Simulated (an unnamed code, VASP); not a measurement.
# One calculation of Zn2S, two programs

```
Zn S
1.0
     3.93426    0.00000    0.00000
     0.00000    3.93426    0.00000
     0.00000    0.00000    3.94050
Zn S
2 1
Direct
  0.00000 0.50000 0.00000
  0.50000 0.00000 0.00000
  0.50000 0.50000 0.00000
```

Alike in both runs: task relaxation of cell and atoms; functional PBE; k mesh 4 × 4 × 4; occupations gaussian, width 0.1 eV; no spin polarisation.

|  | VASP | unnamed code |
| --- | --- | --- |
| version | VASP 6.6.1 | unnamed code |
| potentials or method | VASP PAW PBE potentials, release 64 (Zn, S), cutoff 600 eV | scalar-relativistic, plane waves, PAW |
| valence electrons in the cell | 30 | 30 |

|  | VASP | unnamed code | unnamed code less VASP |
| --- | --- | --- | --- |
| gap on the k mesh at the Fermi level, each at its own relaxed structure (eV) | none | none | - |
| relaxed volume (Å³/atom) | 29.59 | 29.46 | -0.133 |
| relaxed cell length with the largest relative difference (Å) | 3.883 | 3.845 | -0.0380 |

A gap of «none» marks a metal or a gap that the smearing closes.

The k mesh is coarse, so the values compare programs but aren't converged. Noted on VASP's run: the volume moved by over 15 %.

Time and hardware:

|  | VASP | unnamed code |
| --- | --- | --- |
| wall time | not given | 11 s |
| run on | 1 core | 1 thread |
| processor | Intel Xeon Platinum 8259CL (Skylake/Cascade Lake) | Intel Xeon 6975P-C (Granite Rapids) |
| launch command | `mpirun -np 1 vasp_std > vasp.out` | `dft run input.yaml --threads 1 --pin off --max-ram 2560MiB --backend cpu --events-out ev --progress --plain --runs-dir out` |

Each time is that of a single run on a shared host, so it is rough. The unnamed code's time covers its whole relaxation, of 10 steps. The unnamed code was a development build. These times show the scale of the cost.
